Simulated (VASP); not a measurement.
Here is a VASP 6.6.1 calculation.

The input INCAR:

```
SYSTEM = SiSn2
PREC = Accurate
ENCUT = 520
EDIFF = 1E-6
ISMEAR = 0
SIGMA = 0.1
LREAL = .FALSE.
LASPH = .TRUE.
NELM = 100
ALGO = Normal
ISIF = 2
LWAVE = .FALSE.
LCHARG = .FALSE.
GGA = PE
NBANDS = 41
```

The input KPOINTS:

```
Automatic mesh
0
G
  12 12 4
  0 0 0
```

Contents of POSCAR:

```
SiSn2
1.0
    4.4233725986      0.0000000000      0.0000000000
   -2.2116862993      3.8307530408      0.0000000000
    0.0000000000      0.0000000000     10.9019301458
Si Sn
2 4
Direct
    0.6666666667      0.3333333333      0.2083527810
    0.3333333333      0.6666666667      0.7916472190
    0.3333333333      0.6666666667      0.5514150087
    0.0000000000      0.0000000000      0.8674864716
    0.6666666667      0.3333333333      0.4485849913
    0.0000000000      0.0000000000      0.1325135284
```

Potentials or basis: VASP PAW PBE potentials, release 64 (Si, Sn_d).

Command:

```sh
$ cat potpaw_PBE.64/Si/POTCAR potpaw_PBE.64/Sn_d/POTCAR > POTCAR
$ mpirun -np 1 vasp_std > vasp.out
```

Task: Predict the largest force.

Result: 0.004 eV/Å.

Task: What does it give for the band gap on the k mesh?

Result: Zero (bands 32 and 33 overlap by 0.09 eV).

Task: Estimate the pressure.

Result: 0.0 GPa.

Forces in eV/Å, atoms in the order of the input:
```
Si   0.000  0.000 -0.001
Si   0.000  0.000  0.001
Sn   0.000  0.000 -0.003
Sn   0.000  0.000 -0.004
Sn   0.000  0.000  0.003
Sn   0.000  0.000  0.004
```

Caveat: semilocal functionals underestimate gaps, and a narrow one can read as zero; spin-orbit coupling is left out, which moves the levels of the heavy elements.

Run time: the PBE single point behind this (6 atoms in its input) needed 3.9 min of wall time on one MPI rank of Intel Xeon 6975P-C (Granite Rapids). The host was shared with other jobs.
